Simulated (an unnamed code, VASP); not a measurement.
# Two plane-wave programs on HfPb4O

The input INCAR:

```
PREC = Accurate
ENCUT = 520
EDIFF = 1E-6
ISMEAR = 0
SIGMA = 0.1
LREAL = F
LASPH = T
NELM = 100
ALGO = Normal
ISIF = 2
LWAVE = F
LCHARG = F
GGA = PE
NBANDS = 45
```

Contents of KPOINTS:

```
Automatic mesh
0
Gamma
  4 4 4
```

Contents of POSCAR:

```
HfPb4O
1.0
    0.0000000000      4.3225596800      4.3225596800
    4.3225596800      0.0000000000      4.3225596800
    4.3225596800      4.3225596800      0.0000000000
Hf Pb O
1 4 1
Direct
    0.0000000000      0.0000000000      0.0000000000
    0.6249677700      0.1250966900      0.6249677700
    0.6249677700      0.6249677700      0.1250966900
    0.6249677700      0.6249677700      0.6249677700
    0.1250966900      0.6249677700      0.6249677700
    0.2500000000      0.2500000000      0.2500000000
```

Input for the unnamed code:

```yaml
crystal:
  lattice:
    - [0.0, 4.32255968, 4.32255968]
    - [4.32255968, 0.0, 4.32255968]
    - [4.32255968, 4.32255968, 0.0]
  atoms:
    - { symbol: Hf, position: [0.0, 0.0, 0.0] }
    - { symbol: Pb, position: [0.62496777, 0.12509669, 0.62496777] }
    - { symbol: Pb, position: [0.62496777, 0.62496777, 0.12509669] }
    - { symbol: Pb, position: [0.62496777, 0.62496777, 0.62496777] }
    - { symbol: Pb, position: [0.12509669, 0.62496777, 0.62496777] }
    - { symbol: O, position: [0.25, 0.25, 0.25] }
basis:
  ecutwfc: 420
kpoints:
  mp_grid: { grid: [4, 4, 4] }
hamiltonian:
  xc: pbe
scf:
  occupations: { method: gaussian, width: 0.1 }
  lower_state_search: "off"
output:
  forces: true
  stress: true
  eigenvalues: true
```

Change from the starting cell: species swapped into the TbHoAl4 type (F-43m, No. 216).

Alike in both runs: task single point; functional PBE; k mesh 4 × 4 × 4; occupations gaussian, width 0.1 eV; no spin polarisation.

|  | VASP | unnamed code |
| --- | --- | --- |
| version | VASP 6.6.1 | unnamed code |
| potentials or method | VASP PAW PBE potentials, release 64 (Hf_pv, Pb_d, O) | scalar-relativistic, plane waves, PAW |
| plane-wave cutoff (eV) | 520 | 420 |
| valence electrons in the cell | 72 | 88 |

|  | VASP | unnamed code | unnamed code less VASP |
| --- | --- | --- | --- |
| gap on the k mesh at the Fermi level (eV) | none | none | - |
| pressure (GPa) | 1.6 | 1.7 | +0.14 |
| rms of the force components (eV/Å) | 0.012 | 0.013 | +0.0009 |

Atom by atom the forces differ by 0.001 eV/Å (rms over components). A gap of «none» marks a metal or a gap that the smearing closes. VASP's potentials hold 72 valence electrons a cell and the unnamed code's 88, so a difference there can come from the potentials and not from the codes.

Neither program's run includes spin-orbit coupling.

Run times:

|  | unnamed code | VASP |
| --- | --- | --- |
| wall time | 12 s | not given |
| run on | 1 thread | 1 core |
| processor | Intel Xeon at 2.7 GHz | Intel Xeon 6975P-C (Granite Rapids) |
| launch command | `dft run input.yaml --threads 1 --pin off --max-ram 2560MiB --backend cpu --events-out ev --progress --plain --runs-dir out` | `mpirun -np 1 vasp_std > vasp.out` |

Each run was timed once on a host shared with other jobs, which can slow it. A time includes anything else that the run computed. The unnamed code was a development build. These times show the scale of the cost.
